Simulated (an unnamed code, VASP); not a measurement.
**Two plane-wave programs on Be**

The input INCAR:

```
SYSTEM = Be
ALGO = Normal
EDIFF = 1E-6
ENCUT = 520
GGA = PS
ISIF = 2
ISMEAR = 0
LASPH = .True.
LCHARG = .False.
LREAL = .False.
LWAVE = .False.
NBANDS = 9
NELM = 80
PREC = Accurate
SIGMA = 0.15
```

The input KPOINTS:

```
k-points
0
Gamma
  24 24 14
  0 0 0
```

File POSCAR:

```
Be
1.0
    2.3684870445      0.0000000000      0.0000000000
   -1.1842435223      2.0511699490      0.0000000000
    0.0000000000      0.0000000000      3.5468865000
Be
2
Direct
    0.3333333333      0.6666666667      0.2500000000
    0.6666666667      0.3333333333      0.7500000000
```

Input for the unnamed code:

```yaml
crystal:
  lattice:
    - [2.3684870445, 0.0, 0.0]
    - [-1.1842435223, 2.051169949, 0.0]
    - [0.0, 0.0, 3.5468865]
  atoms:
    - { symbol: Be, position: [0.3333333333, 0.6666666667, 0.25] }
    - { symbol: Be, position: [0.6666666667, 0.3333333333, 0.75] }
basis:
  ecutwfc: 420
kpoints:
  mp_grid: { grid: [24, 24, 14] }
hamiltonian:
  xc: pbesol
scf:
  occupations: { method: gaussian, width: 0.15 }
output:
  forces: true
  stress: true
  eigenvalues: true
```

Change from the starting cell: strain +0.030 along x and y, -0.015 along z, atoms carried along.

Alike in both runs: task single point; functional PBEsol; k mesh 24 × 24 × 14; occupations gaussian, width 0.15 eV; no spin polarisation.

|  | VASP | unnamed code |
| --- | --- | --- |
| version | VASP 6.6.1 | unnamed code |
| potentials or method | VASP PAW PBE potentials, release 64 (Be) | scalar-relativistic, plane waves, PAW |
| plane-wave cutoff (eV) | 520 | 420 |
| valence electrons in the cell | 4 | 4 |

VASP gave:

| Property | Result |
| --- | --- |
| gap on the k mesh at the Fermi level (eV) | none |
| pressure (GPa) | -9.0 |
| traceless stress, the component that is largest in VASP (GPa) | 8.16 |

Q: Estimate the unnamed code's values.

A: gap on the k mesh at the Fermi level (eV): none; pressure (GPa): -9.3; traceless stress, the component that is largest in VASP (GPa): 8.09.

VASP's potentials were made for PBE, not for PBEsol. A gap of «none» marks a metal or a gap that the smearing closes.

Time and hardware:

- unnamed code: 3.5 s of wall time on 1 thread of an Arm Neoverse V1, started by `dft run input.yaml --threads 1 --pin off --max-ram 2560MiB --backend cpu --events-out ev --progress --plain --runs-dir out`.

Each time is that of a single run on a host shared with other jobs, which can slow it. A time includes anything else that the run computed. The unnamed code was a development build.
